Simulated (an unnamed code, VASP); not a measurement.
# Two plane-wave programs on In2PN

POSCAR

```
In2PN
1.0
    3.9185614277      0.0000000000      0.0000000000
    0.0000000000      3.9185614277      0.0000000000
    0.0000000000      0.0000000000      5.5063259570
N In P
1 2 1
Direct
    0.0000000000      0.0000000000      0.0000000000
    0.0000000000      0.5000000000      0.7911294377
    0.5000000000      0.0000000000      0.2088705623
    0.5000000000      0.5000000000      0.5000000000
```

File INCAR.step1:

```
PREC = Accurate
ENCUT = 520
ISMEAR = -1
SIGMA = 0.02
LREAL = False
LASPH = True
NELM = 100
NBANDS = 26
GGA = PE
ALGO = Normal
EDIFF = 1E-4
LWAVE = True
LCHARG = False
```

The input INCAR.step2:

```
PREC = Accurate
ENCUT = 520
EDIFF = 1E-7
ISMEAR = -1
SIGMA = 0.02
LREAL = False
LASPH = True
NELM = 100
ALGO = Normal
ISIF = 2
LWAVE = False
LCHARG = True
METAGGA = R2SCAN
LMIXTAU = True
LELF = True
LVHAR = True
NBANDS = 26
ISTART = 1
```

KPOINTS

```
regular mesh
0
Gamma
  6 6 6
```

Input for the unnamed code:

```yaml
crystal:
  lattice:
    - [3.9185614277, 0.0, 0.0]
    - [0.0, 3.9185614277, 0.0]
    - [0.0, 0.0, 5.506325957]
  atoms:
    - { symbol: "N", position: [0.0, 0.0, 0.0] }
    - { symbol: In, position: [0.0, 0.5, 0.7911294377] }
    - { symbol: P, position: [0.5, 0.5, 0.5] }
    - { symbol: In, position: [0.5, 0.0, 0.2088705623] }
kpoints:
  mp_grid: { grid: [6, 6, 6] }
  band_path:
    path:
      - [0.0, 0.0, 0.0]
      - [0.0, 0.5, 0.0]
      - [0.5, 0.5, 0.0]
      - [0.0, 0.0, 0.5]
      - [0.0, 0.5, 0.5]
      - [0.5, 0.5, 0.5]
      - [0.0, 0.0, -0.086751]
    npoints: 1
hamiltonian:
  xc: r2scan
scf:
  occupations: { method: fermi_dirac, width: 0.02 }
  n_extra_bands: 5
output:
  forces: true
  stress: true
  eigenvalues: true
```

Change from the starting cell: hydrostatic strain +1.5%.

Alike in both runs: task single point; functional r2SCAN; k mesh 6 × 6 × 6; occupations fermi-dirac, width 0.02 eV; no spin polarisation.

|  | VASP | unnamed code |
| --- | --- | --- |
| version | VASP 6.6.1 | unnamed code |
| potentials or method | VASP PAW PBE potentials, release 64 (N, In_d, P) | plane waves, PAW |
| plane-wave cutoff (eV) | 520 | 500 |
| valence electrons in the cell | 36 | 36 |

```csv
,VASP,unnamed code,unnamed code less VASP
pressure (GPa),-3.7,-3.7,-0.05
rms of the force components (eV/Å),0.024,0.004,-0.0200
```

VASP's potentials were made for PBE, not for r2SCAN. With one functional, cell and mesh, what is left measures potentials, basis and numerics.

Time and hardware:

- unnamed code: 12 s of wall time on 4 threads (processor not recorded), started by `dft run input.yaml --threads 4 --pin off --max-ram 3686MiB --backend cpu --events-out ev --progress --plain --runs-dir out`.

Each run was timed once on a shared host, so it is rough. A time includes anything else that the run computed. The unnamed code was a development build.
